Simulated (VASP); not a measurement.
# ZnO (P1) in VASP: notebook

The runs below take ZnO through single point, with PBEsol.

All numbers are computed with VASP 6.6.1; they aren't measurements. Logs are shortened: lines on timing, memory, paths and dates and some standing lists are left out, and cuts for length are marked.

## Step 1: The cell of the first run

The typed cell holds 16 atoms: a = 6.615 Å, b = 6.615 Å, c = 6.615 Å, α = 104.99°, β = 104.99°, γ = 118.87°.

## Step 2: Single point, PBEsol (dynamics (nvt langevin) at 2600 K, volume x 1.1, from the last frame before)

Input file INCAR:

```
SYSTEM = ZnO
ALGO = Normal
EDIFF = 1E-7
ENCUT = 520
GGA = PS
ISIF = 2
ISMEAR = -1
LASPH = .TRUE.
LCHARG = .FALSE.
LREAL = Auto
LWAVE = .FALSE.
NBANDS = 86
NELM = 60
PREC = Accurate
SIGMA = 0.2241
```

Input file KPOINTS:

```
Automatic mesh
0
Gamma
  2 2 2
  0.5 0.5 0.5
```

Input file POSCAR:

```
ZnO
1.0
    0.0000000000      5.6956778689     -3.3639725249
    0.0000000000     -5.6956778689     -3.3639725249
   -5.6956778689      0.0000000000      3.3639725249
Zn O
8 8
Direct
    0.2967528721      0.0604665105      0.8777789255
    0.7646386003      0.5808883911      0.8055285263
    0.2468688877      0.4054932027      0.2164316572
    0.7109306282      0.8694404703      0.1702513770
    0.3341426912      0.0138596552      0.3267096635
    0.7975843027      0.5325296358      0.3018564321
    0.7255415764      0.0009205400      0.7180981955
    0.1246035100      0.4472588712      0.6724806227
    0.9534090588      0.7358324984      0.1609945332
    0.4786703058      0.2645813022      0.2366838559
    0.5645465541      0.7245714047      0.7839063414
    0.0898733227      0.2706835834      0.8638452021
    0.4769471478      0.7947962330      0.3261845285
   -0.0080180410      0.2488841282      0.3625038226
    0.4849794744      0.1686043139      0.6569518302
    0.0346590654      0.6946719887      0.7091296406
```

Potentials or basis: VASP PAW PBE potentials, release 64 (Zn, O).

Run with:

```sh
$ cat potpaw_PBE.64/Zn/POTCAR potpaw_PBE.64/O/POTCAR > POTCAR
$ mpirun -np 1 vasp_std > vasp.out
```

OUTCAR:

```text
SYSTEM = ZnO
   EDIFF = 1E-7
   ENCUT = 520
   GGA = PS
   ISIF = 2
   ISMEAR = -1
   LASPH = .TRUE.
   LREAL = Auto
   NELM = 60
   PREC = Accurate

 ion  position               nearest neighbor table
   1  0.297  0.060  0.878-  16 1.91  10 2.05  15 2.19  12 2.38   3 2.97   5 3.02   6 3.04
   2  0.765  0.581  0.806-  16 1.92  11 1.97   9 2.03  15 2.15   4 2.88
   3  0.247  0.405  0.216-  12 2.02  13 2.04  14 2.13  10 2.14   1 2.97
   4  0.711  0.869  0.170-  14 2.00  13 2.01   9 2.18  11 2.22   6 2.83   2 2.88
   5  0.334  0.014  0.327-  10 1.81  15 1.88   9 2.00  13 2.08   1 3.02
   6  0.798  0.533  0.302-  10 1.82   9 1.88  16 2.36   4 2.83   1 3.04
   7  0.726  0.001  0.718-  11 1.85  12 1.92  13 2.26  15 2.35   8 3.02
   8  0.125  0.447  0.672-  14 1.81  12 1.92  16 1.98  11 2.33   7 3.02
   9  0.953  0.736  0.161-   6 1.88   5 2.00   2 2.03   4 2.18
  10  0.479  0.265  0.237-   5 1.81   6 1.82   1 2.05   3 2.14
  11  0.565  0.725  0.784-   7 1.85   2 1.97   4 2.22   8 2.33
  12  0.090  0.271  0.864-   8 1.92   7 1.92   3 2.02   1 2.38
  13  0.477  0.795  0.326-   4 2.01   3 2.04   5 2.08   7 2.26
  14  0.992  0.249  0.363-   8 1.81   4 2.00   3 2.13
  15  0.485  0.169  0.657-   5 1.88   2 2.15   1 2.19   7 2.35
  16  0.035  0.695  0.709-   1 1.91   2 1.92   8 1.98   6 2.36

  LATTYP: Found a body centered tetragonal cell.
 ALAT       =     8.0549048891
 C/A-ratio  =     0.8352606446

  Lattice vectors:

 A1 = (   0.0000000000,   5.6956778689,  -3.3639725249)
 A2 = (   0.0000000000,  -5.6956778689,  -3.3639725249)
 A3 = (  -5.6956778689,   0.0000000000,   3.3639725249)

Analysis of symmetry for initial positions (statically):
=====================================================================
 Subroutine PRICEL returns:
 Original cell was already a primitive cell.

 Routine SETGRP: Setting up the symmetry group for a
 body centered tetragonal supercell.

 Subroutine GETGRP returns: Found  1 space group operations
 (whereof  1 operations were pure point group operations)
 out of a pool of 16 trial point group operations.

The static configuration has the point symmetry C_1 .

Analysis of symmetry for dynamics (positions and initial velocities):
=====================================================================
 Subroutine PRICEL returns:
 Original cell was already a primitive cell.

 Routine SETGRP: Setting up the symmetry group for a
 body centered tetragonal supercell.

 Subroutine GETGRP returns: Found  1 space group operations
 (whereof  1 operations were pure point group operations)
 out of a pool of 16 trial point group operations.

The dynamic configuration has the point symmetry C_1 .

 Subroutine INISYM returns: Found  1 space group operations
 (whereof  1 operations are pure point group operations),
 and found     1 'primitive' translations

----------------------------------------------------------------------------------------

                                     Primitive cell

  volume of cell :     218.2596

  direct lattice vectors                    reciprocal lattice vectors
     0.000000000  5.695677869 -3.363972525    -0.087785864  0.087785864 -0.148633794
     0.000000000 -5.695677869 -3.363972525    -0.087785864 -0.087785864 -0.148633794
    -5.695677869  0.000000000  3.363972525    -0.175571727  0.000000000  0.000000000

  length of vectors
     6.614911756  6.614911756  6.614911756     0.193661355  0.193661355  0.175571727

  position of ions in fractional coordinates (direct lattice)
     0.296752872  0.060466510  0.877778926
     0.764638600  0.580888391  0.805528526
     0.246868888  0.405493203  0.216431657
     0.710930628  0.869440470  0.170251377
     0.334142691  0.013859655  0.326709663
     0.797584303  0.532529636  0.301856432
[... 8 lines left out ...]
     0.484979474  0.168604314  0.656951830
     0.034659065  0.694671989  0.709129641

  ion indices of the primitive-cell ions
   primitive index   ion index
                 1           1
                 2           2
                 3           3
                 4           4
                 5           5
                 6           6
[... 8 lines left out ...]
                15          15
                16          16

----------------------------------------------------------------------------------------

 KPOINTS: Automatic mesh

Automatic generation of k-mesh.
 Grid dimensions read from file:
 generate k-points for:    2    2    2

 Generating k-lattice:

  Cartesian coordinates                     Fractional coordinates (reciprocal lattice)
    -0.043892932  0.043892932 -0.074316897     0.500000000 -0.000000000  0.000000000
    -0.043892932 -0.043892932 -0.074316897    -0.000000000  0.500000000  0.000000000
    -0.087785864  0.000000000  0.000000000     0.000000000  0.000000000  0.500000000

  Length of vectors
     0.096830678  0.096830678  0.087785864

  Shift w.r.t. Gamma in fractional coordinates (k-lattice)
     0.500000000  0.500000000  0.500000000

 Subroutine IBZKPT returns following result:
 ===========================================

 Found      4 irreducible k-points:

 Following reciprocal coordinates:
            Coordinates               Weight
  0.250000  0.250000  0.250000      2.000000
 -0.250000  0.250000  0.250000      2.000000
  0.250000 -0.250000  0.250000      2.000000
 -0.250000 -0.250000  0.250000      2.000000
   k-points           NKPTS =      4   k-points in BZ     NKDIM =      4   number of bands    NBANDS=     86
   number of dos      NEDOS =    301   number of ions     NIONS =     16
   total plane-waves  NPLWV = 125000
   dimension x,y,z NGX =    50 NGY =   50 NGZ =   50
   dimension x,y,z NGXF=   100 NGYF=  100 NGZF=  100
   ions per type =               8   8
   NGX,Y,Z   is equivalent  to a cutoff of  12.57, 12.57, 12.57 a.u.
   NGXF,Y,Z  is equivalent  to a cutoff of  25.13, 25.13, 25.13 a.u.
 SYSTEM =  ZnO
   PREC   = accura    normal or accurate (medium, high low for compatibility)
   ISTART =      0    job   : 0-new  1-cont  2-samecut
   ICHARG =      2    charge: 1-file 2-atom 10-const
   ISPIN  =      1    spin polarized calculation?
   LNONCOLLINEAR =      F non collinear calculations
   LSORBIT =      F    spin-orbit coupling
   LASPH  =      T    aspherical Exc in radial PAW
   ENCUT  =  520.0 eV  38.22 Ry    6.18 a.u.  12.30 12.30 12.30*2*pi/ulx,y,z
   NELM   =     60;   NELMIN=  2; NELMDL= -5     # of ELM steps
   EDIFF  = 0.1E-06   stopping-criterion for ELM
   LREAL  =      T    real-space projection
   EDIFFG = 0.1E-05   stopping-criterion for IOM
   NSW    =      0    number of steps for IOM
   IBRION =     -1    ionic relax: 0-MD 1-quasi-New 2-CG
   NFREE  =      0    steps in history (QN), initial steepest desc. (CG)
   ISIF   =      2    stress and relaxation
   ISYM   =      2    0-nonsym 1-usesym 2-fastsym
   POTIM  = 0.5000    time-step for ionic-motion
   TEBEG  =    0.0;   TEEND  =   0.0 temperature during run
   PSTRESS=    0.0 pullay stress
   NELECT =     144.0000    total number of electrons
   NUPDOWN=      -1.0000    fix difference up-down
   EMIN   =  10.00;   EMAX   =-10.00  energy-range for DOS
   EFERMI =   0.00;   METHOD = LEGACY
   ISMEAR =    -1;   SIGMA  =   0.22  broadening in eV -4-tet -1-fermi 0-gaus
   EFERMI_NEDOS =   21; number of points for ismear=-14 and -15
   IALGO  =     38    algorithm
   IMIX   =      4    mixing-type and parameters
     AMIX     =   0.40;   BMIX     =  1.00
     AMIX_MAG =   1.60;   BMIX_MAG =  1.00
  volume/ion in A,a.u.               =      13.64        92.06
  Fermi-wavevector in a.u.,A,eV,Ry     =   1.425185  2.693209 27.635504  2.031152
  Thomas-Fermi vector in A             =   2.545596
   LORBIT       =      0    0 simple, 1 ext, 2 COOP (PROOUT), +10 PAW based schemes
   GGA     = PS    functional components
   LHFCALC =     F    Hartree Fock is set to
   AEXX    =    0.0000 exact exchange contribution
   IVDW    =     0    specifies the selected vdW correction
   LEPSILON=     F    determine dielectric tensor
   LRPA    =     F    only Hartree local field effects (RPA)
 non-spin polarized calculation
  energy-cutoff  :      520.00
  volume of cell :      218.26
 maximum number of plane-waves:      5880
 NGX is ok and might be reduce to    50
   NGX = 25   NGY = 25   NGZ = 25

 number of electron     144.0000015 magnetization

 Free energy of the ion-electron system (eV)
  ---------------------------------------------------
  ext. energy  EPLUGINS =         0.00000000
  ---------------------------------------------------
  free energy    TOTEN  =       -73.59261901 eV

  energy without entropy =      -73.54046798  energy(sigma->0) =      -73.56654349

 E-fermi :   1.1172     XC(G=0): -10.4218

 val. band max:       -0.0719893803   @ k =   0.2500  -0.2500   0.2500
 cond. band min:       1.9996866847   @ k =  -0.2500   0.2500   0.2500
 fundamental gap:      2.0716760650
 Fermi energy:         1.1172245999

 k-point     1 :       0.2500    0.2500    0.2500
  band No.  band energies     occupation
      1     -18.2251      2.00000
      2     -17.2721      2.00000
      3     -17.1129      2.00000
      4     -16.8819      2.00000
      5     -16.5866      2.00000
      6     -16.3255      2.00000
[... 76 lines left out ...]
     83       7.5054      0.00000
     84       7.7831      0.00000

 k-point     2 :      -0.2500    0.2500    0.2500
  band No.  band energies     occupation
      1     -18.2443      2.00000
      2     -17.2640      2.00000
      3     -17.1071      2.00000
      4     -16.8994      2.00000
      5     -16.5468      2.00000
      6     -16.3527      2.00000
[... 76 lines left out ...]
     83       7.3940      0.00000
     84       7.7762      0.00000

 k-point     3 :       0.2500   -0.2500    0.2500
  band No.  band energies     occupation
      1     -18.2434      2.00000
      2     -17.2709      2.00000
      3     -17.1030      2.00000
      4     -16.8971      2.00000
      5     -16.5545      2.00000
      6     -16.3420      2.00000
[... 76 lines left out ...]
     83       7.5259      0.00000
     84       7.8571      0.00000

 k-point     4 :      -0.2500   -0.2500    0.2500
  band No.  band energies     occupation
      1     -18.2270      2.00000
      2     -17.2907      2.00000
      3     -17.0916      2.00000
      4     -16.8758      2.00000
      5     -16.5798      2.00000
      6     -16.3282      2.00000
[... 76 lines left out ...]
     83       7.8600      0.00000
     84       8.1358      0.00000
 [bands above 84 left out]

------------------------ aborting loop because EDIFF is reached ----------------------------------------

  FORCE on cell =-STRESS in cart. coord.  units (eV):
  Direction    XX          YY          ZZ          XY          YZ          ZX
  --------------------------------------------------------------------------------------
  -------------------------------------------------------------------------------------
  Total       -9.2088475    -10.1513699     -8.9044121      0.4057504      2.4227215      0.0886205
  in kB      -67.5993610    -74.5181327    -65.3645931      2.9784905     17.7844646      0.6505365
  external PRESSURE =     -69.1606956 kB  Pullay stress =       0.0000000 kB

 VOLUME and BASIS-vectors are now :
 -----------------------------------------------------------------------------
  energy-cutoff  :      520.00
  volume of cell :      218.26
      direct lattice vectors                 reciprocal lattice vectors
     0.000000000  5.695677869 -3.363972525    -0.087785864  0.087785864 -0.148633794
     0.000000000 -5.695677869 -3.363972525    -0.087785864 -0.087785864 -0.148633794
    -5.695677869  0.000000000  3.363972525    -0.175571727  0.000000000  0.000000000

 POSITION                                       TOTAL-FORCE (eV/Angst)
 -----------------------------------------------------------------------------------
     -4.99955      1.34581      1.75115         1.154765     -0.436277     -1.177256
     -4.58803      1.04658     -1.81654         0.351576      0.306098      1.304927
     -1.23273     -0.90347     -1.46646        -0.443544     -0.991496      0.194415
     -0.96970     -0.90282     -4.74360        -0.103378     -0.459713     -0.467142
     -1.86083      1.82423     -0.07163        -0.507932      1.232031      2.181889
     -1.71928      1.50967     -3.45903        -1.032834      1.129170     -1.131370
[... 8 lines left out ...]
     -3.74179      1.80197      0.01133        -2.647939      0.169098      0.049303
     -4.03897     -3.75922     -0.06796         0.723023     -0.288246     -0.181550
 -----------------------------------------------------------------------------------
    total drift:                               -0.002750      0.003374     -0.000965

  FREE ENERGIE OF THE ION-ELECTRON SYSTEM (eV)
  ---------------------------------------------------
  free  energy   TOTEN  =       -73.5926190065 eV

  energy  without entropy=      -73.5404679754  energy(sigma->0) =      -73.56654349
```

It took 1.8 min on 1 thread of Intel Xeon 6975P-C (Granite Rapids), shared host; peak memory 0.36 GiB.

What came out:

* Free energy: -73.5926 eV
* Pressure: -6.9 GPa
* Largest force: 2.950 eV/Å
* Band gap on the k mesh: 2.07 eV, indirect (least direct gap 2.09 eV)

Forces on the atoms (eV/Å):
```
Zn   1.155 -0.436 -1.177
Zn   0.352  0.306  1.305
Zn  -0.444 -0.991  0.194
Zn  -0.103 -0.460 -0.467
Zn  -0.508  1.232  2.182
Zn  -1.033  1.129 -1.131
Zn   1.108 -1.298 -0.240
Zn  -1.387  0.230 -0.923
O   -0.224 -0.592  0.597
O    1.787 -1.284 -0.682
O   -1.249 -0.033  1.223
O   -0.444  0.823  0.613
O    0.177  1.148 -0.321
O    2.739  0.346 -1.039
O   -2.648  0.169  0.049
O    0.723 -0.288 -0.182
```

Stress tensor (GPa, compression positive):
```
-6.76  0.30  0.07
 0.30 -7.45  1.78
 0.07  1.78 -6.54
```

Levels at points of the mesh, in eV from the valence-band top:
| k point | band 70 | band 71 | band 72 | band 73 | band 74 | band 75 |
| --- | --- | --- | --- | --- | --- | --- |
| (0.25, 0.25, 0.25) | -0.40 | -0.26 | -0.19 | 3.42 | 3.72 | 4.05 |

Caveat: the k points lie up to 0.61 Å⁻¹ apart; the PAW data sets were made with another functional, which shifts forces and pressure a little. A k mesh can miss the band edges.

(Part 1 of 2 ends here.)
